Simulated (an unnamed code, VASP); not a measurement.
# TiBiF6: VASP beside the unnamed code

POSCAR

```
TiBiF6
1.0
    2.6432274600      4.5782009700      0.0000000000
   -2.6432274600      4.5782009700      0.0000000000
    0.0000000000     -3.0521313100      4.7351512400
Bi Ti F
1 1 6
Direct
    0.5000000000      0.5000000000      0.5000000000
    0.0000000000      0.0000000000      0.0000000000
    0.2390000000      0.6190000000      0.7600000000
    0.9020000000      0.2390000000      0.7600000000
    0.6190000000      0.9020000000      0.7600000000
    0.7610000000      0.3810000000      0.2400000000
    0.0980000000      0.7610000000      0.2400000000
    0.3810000000      0.0980000000      0.2400000000
```

Contents of INCAR.step1:

```
  PREC = Accurate
  ENCUT = 520
  ISMEAR = 1
  SIGMA = 0.005
  LREAL = F
  LASPH = T
  NELM = 150
  ISPIN = 2
  MAGMOM = 0 0.7 0 0 0 0 0 0
  LMAXMIX = 4
  NBANDS = 48
  GGA = PE
  ALGO = Normal
  EDIFF = 1E-4
  LWAVE = T
  LCHARG = F
```

INCAR.step2

```
  PREC = Accurate
  ENCUT = 520
  EDIFF = 1E-6
  ISMEAR = 1
  SIGMA = 0.005
  LREAL = F
  LASPH = T
  NELM = 150
  ALGO = Normal
  ISIF = 2
  LWAVE = F
  LCHARG = F
  ISPIN = 2
  MAGMOM = 0 0.7 0 0 0 0 0 0
  LORBIT = 11
  LMAXMIX = 4
  METAGGA = R2SCAN
  LMIXTAU = T
  NBANDS = 48
  ISTART = 1
```

File KPOINTS:

```
regular mesh
0
Gamma
  4 4 4
```

Input for the unnamed code:

```yaml
crystal:
  lattice:
    - [2.64322746, 4.57820097, 0.0]
    - [-2.64322746, 4.57820097, 0.0]
    - [0.0, -3.05213131, 4.73515124]
  atoms:
    - { symbol: Bi, position: [0.5, 0.5, 0.5] }
    - { symbol: Ti, position: [0.0, 0.0, 0.0], spin: 0.7 }
    - { symbol: F, position: [0.239, 0.619, 0.76] }
    - { symbol: F, position: [0.902, 0.239, 0.76] }
    - { symbol: F, position: [0.619, 0.902, 0.76] }
    - { symbol: F, position: [0.761, 0.381, 0.24] }
    - { symbol: F, position: [0.098, 0.761, 0.24] }
    - { symbol: F, position: [0.381, 0.098, 0.24] }
kpoints:
  mp_grid: { grid: [4, 4, 4], shift: [0, 0, 0] }
magnetization:
  spin_polarized: true
scf:
  occupations: { method: methfessel_paxton, width: 0.005 }
hamiltonian:
  pseudopotentials: { kind: paw }
  xc: r2scan
basis:
  ecutwfc: 500
output:
  forces: true
  stress: true
  eigenvalues: true
```

Alike in both runs: task single point; functional r2SCAN; k mesh 4 × 4 × 4; occupations methfessel-paxton of order 1, width 0.005 eV; collinear spin.

|  | VASP | unnamed code |
| --- | --- | --- |
| version | VASP 6.6.1 | unnamed code |
| potentials or method | VASP PAW PBE potentials, release 64 (Bi_d, Ti_sv, F) | PAW plane waves |
| plane-wave cutoff (eV) | 520 | 500 |
| valence electrons in the cell | 69 | 69 |

```tsv
	VASP	unnamed code	unnamed code less VASP
gap on the k mesh at the Fermi level (eV)	0.64	0.72	+0.089
pressure (GPa)	10.3	9.8	-0.56
traceless stress, the component that is largest in VASP (GPa)	0.06	0.52	+0.455
rms of the force components (eV/Å)	0.994	0.990	-0.0040
net moment per atom (μB)	0.12	0.12	0.000
size of the moment on the site where the two differ most (μB)	0.91	0.74	-0.175
```

VASP's potentials were made for PBE, not for r2SCAN. Site moments also hang on the region over which each program counts them. Atom by atom the forces differ by 0.110 eV/Å (rms over components). With one functional, cell and mesh, what is left measures potentials, basis and numerics. The unnamed code's warnings: stability check not made, structure snapped to symmetry.

Spin-orbit coupling is off throughout.

Run times:

- unnamed code: 238 s of wall time on 1 thread of an Intel Xeon 6975P-C (Granite Rapids), started by `dft run input.yaml --threads 1 --pin off --max-ram 2560MiB --backend cpu --events-out ev --progress --plain --runs-dir out`.

Each run was timed once on a shared host, so it is rough. A time includes anything else that the run computed. The unnamed code was a development build. These times show the scale of the cost.
